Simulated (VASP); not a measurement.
MgB2: single point with PBEsol

MgB2:

```xyz
3
Lattice="3.0617 0.0000 0.0000 -1.5308 2.6515 0.0000 0.0000 0.0000 3.5045" Properties=species:S:1:pos:R:3 pbc="T T T"
Mg    0.0000    0.0000    0.0000
B     0.0000    1.7677    1.7522
B     1.5308    0.8838    1.7522
```

```
Program                : VASP 6.6.1
Task                   : single point
Functional             : PBEsol
Potentials or basis    : VASP PAW PBE potentials, release 64 (Mg, B)
Cutoff                 : 600 eV
k mesh                 : 21 × 21 × 16
Occupations            : gaussian, width 0.15 eV
Spin                   : no spin polarisation
Dipole correction      : no
Further INCAR settings : ALGO = Normal; EDIFF = 1e-06; NBANDS = 11
```

```
Pressure               : 0.0 GPa
Band gap on the k mesh : zero (bands 4 and 5 overlap by 3.86 eV)
```

Stress tensor (GPa, compression positive):
```
 0.35  0.00  0.00
 0.00  0.35  0.00
 0.00  0.00 -0.67
```

Levels at points of the mesh, in eV from the Fermi level:
| k point | band 1 | band 2 | band 3 | band 4 | band 5 | band 6 | band 7 | band 8 |
| --- | --- | --- | --- | --- | --- | --- | --- | --- |
| (0.00, 0.00, 0.00) | -12.51 | -2.98 | 0.42 | 0.42 | 1.66 | 6.41 | 6.41 | 8.40 |
| (0.00, 0.00, 0.50) | -11.20 | -7.52 | 0.81 | 0.81 | 6.73 | 6.73 | 8.12 | 10.08 |

Wall time 61 s on 1 thread of Intel(R) Xeon(R) Platinum 8375C CPU @ 2.90GHz (Ice Lake), on a shared host, peak memory 0.29 GiB.

Caveat: the PAW data sets were made with another functional, which shifts forces and pressure a little.
